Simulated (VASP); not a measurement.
# ZnO (P6_3mc) in VASP: single point with PBE

Aim: the single point of ZnO with PBE.

All numbers are computed with VASP 6.6.1; they aren't measurements. Logs are shortened: lines on timing, memory, paths and dates and some standing lists are left out, and cuts for length are marked.

**1. The cell of the first run**

Symmetry: P6_3mc, No. 186, hexagonal system. The conventional cell has a = 3.187 Å, b = 3.187 Å, c = 5.153 Å, α = 90.00°, β = 90.00°, γ = 120.00°. Zn (site symmetry 3m) has 4 O at 1.94 to 1.95 Å within 2.6 Å. O (site symmetry 3m) has 4 Zn at 1.94 to 1.95 Å within 2.6 Å.

**2. Single point, PBE (strained cell)**

INCAR

```
PREC     = Accurate       # precision mode
ENCUT    = 600            # plane-wave cutoff, eV
EDIFF    = 1E-6           # SCF threshold, eV
ISMEAR   = 0              # smearing method
SIGMA    = 0.02           # smearing width, eV
LREAL    = F              # projectors in reciprocal space
LASPH    = T              # aspherical terms in the spheres
NELM     = 120            # most SCF steps
ALGO     = Normal         # electronic algorithm
ISIF     = 2              # what is computed and relaxed
LWAVE    = F              # write WAVECAR
LCHARG   = F              # write CHGCAR
GGA      = PE             # functional
NBANDS   = 26             # bands
GGA_COMPAT= F
```

KPOINTS

```
Automatic mesh
0
Gamma
  12 12 6
```

POSCAR

```
ZnO
1.0
    3.1873714598      0.0000000000      0.0000000000
   -1.5936857299      2.7603446555      0.0000000000
    0.0000000000      0.0000000000      5.1527903566
Zn O
2 2
Direct
    0.3333333333      0.6666666667      0.0022518053
    0.6666666667      0.3333333333      0.5022518053
    0.3333333333      0.6666666667      0.3807481947
    0.6666666667      0.3333333333      0.8807481947
```

Potentials or basis: VASP PAW PBE potentials, release 64 (Zn, O).

The run is started by

```bash
cat potpaw_PBE.64/Zn/POTCAR potpaw_PBE.64/O/POTCAR > POTCAR
mpirun -np 1 vasp_std > vasp.out
```

OUTCAR:

```text
PREC = Accurate
   ENCUT = 600
   EDIFF = 1E-6
   ISMEAR = 0
   LREAL = F
   LASPH = T
   NELM = 120
   ISIF = 2
   GGA = PE

 ion  position               nearest neighbor table
   1  0.333  0.667  0.002-   4 1.94   4 1.94   4 1.94   3 1.95
   2  0.667  0.333  0.502-   3 1.94   3 1.94   3 1.94   4 1.95
   3  0.333  0.667  0.381-   2 1.94   2 1.94   2 1.94   1 1.95
   4  0.667  0.333  0.881-   1 1.94   1 1.94   1 1.94   2 1.95

  LATTYP: Found a hexagonal cell.
 ALAT       =     3.1873714598
 C/A-ratio  =     1.6166268731

  Lattice vectors:

 A1 = (   3.1873714598,   0.0000000000,   0.0000000000)
 A2 = (  -1.5936857299,   2.7603446555,   0.0000000000)
 A3 = (   0.0000000000,   0.0000000000,   5.1527903566)

Analysis of symmetry for initial positions (statically):
=====================================================================
 Subroutine PRICEL returns:
 Original cell was already a primitive cell.

 Routine SETGRP: Setting up the symmetry group for a
 hexagonal supercell.

 Subroutine GETGRP returns: Found 12 space group operations
 (whereof  6 operations were pure point group operations)
 out of a pool of 24 trial point group operations.

The static configuration has the point symmetry C_3v.
 The point group associated with its full space group is C_6v.

Analysis of symmetry for dynamics (positions and initial velocities):
=====================================================================
 Subroutine PRICEL returns:
 Original cell was already a primitive cell.

 Routine SETGRP: Setting up the symmetry group for a
 hexagonal supercell.

 Subroutine GETGRP returns: Found 12 space group operations
 (whereof  6 operations were pure point group operations)
 out of a pool of 24 trial point group operations.

The dynamic configuration has the point symmetry C_3v.
 The point group associated with its full space group is C_6v.

 Subroutine INISYM returns: Found 12 space group operations
 (whereof  6 operations are pure point group operations),
 and found     1 'primitive' translations

----------------------------------------------------------------------------------------

                                     Primitive cell

  volume of cell :      45.3355

  direct lattice vectors                    reciprocal lattice vectors
     3.187371460  0.000000000  0.000000000     0.313738142  0.181136801  0.000000000
    -1.593685730  2.760344655  0.000000000     0.000000000  0.362273602  0.000000000
     0.000000000  0.000000000  5.152790357     0.000000000  0.000000000  0.194069607

[... 88 lines left out ...]
   LREAL  =      F    real-space projection
   EDIFFG = 0.1E-04   stopping-criterion for IOM
   NSW    =      0    number of steps for IOM
   IBRION =     -1    ionic relax: 0-MD 1-quasi-New 2-CG
   NFREE  =      0    steps in history (QN), initial steepest desc. (CG)
   ISIF   =      2    stress and relaxation
   ISYM   =      2    0-nonsym 1-usesym 2-fastsym
   POTIM  = 0.5000    time-step for ionic-motion
   TEBEG  =    0.0;   TEEND  =   0.0 temperature during run
   PSTRESS=    0.0 pullay stress
   NELECT =      36.0000    total number of electrons
   NUPDOWN=      -1.0000    fix difference up-down
   EMIN   =  10.00;   EMAX   =-10.00  energy-range for DOS
   EFERMI =   0.00;   METHOD = LEGACY
   ISMEAR =     0;   SIGMA  =   0.02  broadening in eV -4-tet -1-fermi 0-gaus
   EFERMI_NEDOS =   21; number of points for ismear=-14 and -15
   IALGO  =     38    algorithm
   IMIX   =      4    mixing-type and parameters
     AMIX     =   0.40;   BMIX     =  1.00
     AMIX_MAG =   1.60;   BMIX_MAG =  1.00
  volume/ion in A,a.u.               =      11.33        76.48
  Fermi-wavevector in a.u.,A,eV,Ry     =   1.515989  2.864805 31.269236  2.298224
  Thomas-Fermi vector in A             =   2.625439
   LORBIT       =      0    0 simple, 1 ext, 2 COOP (PROOUT), +10 PAW based schemes
   GGA     = PE    functional components
   LHFCALC =     F    Hartree Fock is set to
   AEXX    =    0.0000 exact exchange contribution
   IVDW    =     0    specifies the selected vdW correction
   LEPSILON=     F    determine dielectric tensor
   LRPA    =     F    only Hartree local field effects (RPA)
 non-spin polarized calculation
 Gauss-broadening in eV      SIGMA  =   0.02
  energy-cutoff  :      600.00
  volume of cell :       45.34
 maximum number of plane-waves:      1538
 NGX is ok and might be reduce to    28

 number of electron      35.9999994 magnetization

 Free energy of the ion-electron system (eV)
  ---------------------------------------------------
  ext. energy  EPLUGINS =         0.00000000
  ---------------------------------------------------
  free energy    TOTEN  =       -17.68492717 eV

  energy without entropy =      -17.68492717  energy(sigma->0) =      -17.68492717

 E-fermi :   1.7719     XC(G=0): -11.1747

 val. band max:        1.6654285955   @ k =   0.0000   0.0000   0.0000
 cond. band min:       2.5141145828   @ k =   0.0000   0.0000   0.0000
 fundamental gap:      0.8486859873
 Fermi energy:         1.7719344431

 k-point     1 :       0.0000    0.0000    0.0000
  band No.  band energies     occupation
      1     -16.8419      2.00000
      2     -16.0475      2.00000
      3      -4.3873      2.00000
      4      -4.2877      2.00000
      5      -4.2877      2.00000
      6      -4.2468      2.00000
[... 685 lines left out ...]
     25      15.3737      0.00000
     26      16.0511      0.00000

 [... further k-points ...]

------------------------ aborting loop because EDIFF is reached ----------------------------------------

  FORCE on cell =-STRESS in cart. coord.  units (eV):
  Direction    XX          YY          ZZ          XY          YZ          ZX
  --------------------------------------------------------------------------------------
  -------------------------------------------------------------------------------------
  Total        4.0263706      4.0263706      3.9776544      0.0000000      0.0000000      0.0000000
  in kB      142.2937614    142.2937614    140.5721113      0.0000000      0.0000000      0.0000000
  external PRESSURE =     141.7198780 kB  Pullay stress =       0.0000000 kB

 VOLUME and BASIS-vectors are now :
 -----------------------------------------------------------------------------
  energy-cutoff  :      600.00
  volume of cell :       45.34
      direct lattice vectors                 reciprocal lattice vectors
     3.187371460  0.000000000  0.000000000     0.313738142  0.181136801  0.000000000
    -1.593685730  2.760344655  0.000000000     0.000000000  0.362273602  0.000000000
     0.000000000  0.000000000  5.152790357     0.000000000  0.000000000  0.194069607

 POSITION                                       TOTAL-FORCE (eV/Angst)
 -----------------------------------------------------------------------------------
     -0.00000      1.84023      0.01160        -0.000000     -0.000000      0.000736
      1.59369      0.92011      2.58800         0.000000      0.000000      0.000736
     -0.00000      1.84023      1.96192         0.000000      0.000000     -0.000736
      1.59369      0.92011      4.53831        -0.000000     -0.000000     -0.000736
 -----------------------------------------------------------------------------------
    total drift:                               -0.000000      0.000000     -0.000676

  FREE ENERGIE OF THE ION-ELECTRON SYSTEM (eV)
  ---------------------------------------------------
  free  energy   TOTEN  =       -17.6849271743 eV

  energy  without entropy=      -17.6849271743  energy(sigma->0) =      -17.68492717
```

stdout:

```text
POSCAR found type information on POSCAR ZnO
 POSCAR found :  2 types and       4 ions
 scaLAPACK will be used
 LDA part: xc-table for (Slater+PW92), standard interpolation
 POSCAR, INCAR and KPOINTS ok, starting setup
 FFT: planning ... GRIDC
 FFT: planning ... GRID_SOFT
 FFT: planning ... GRID
 WAVECAR not read
 entering main loop
```

Run time: 2.1 min. Hardware: 1 thread of Intel Xeon 8481C, shared host; peak memory 0.23 GiB.

What came out:

```
Free energy            : -17.6849 eV
Pressure               : 14.2 GPa
Band gap on the k mesh : 0.85 eV
```

Caveat: the cell differs from its parent crystal (strained cell); the cell stands under pressure.
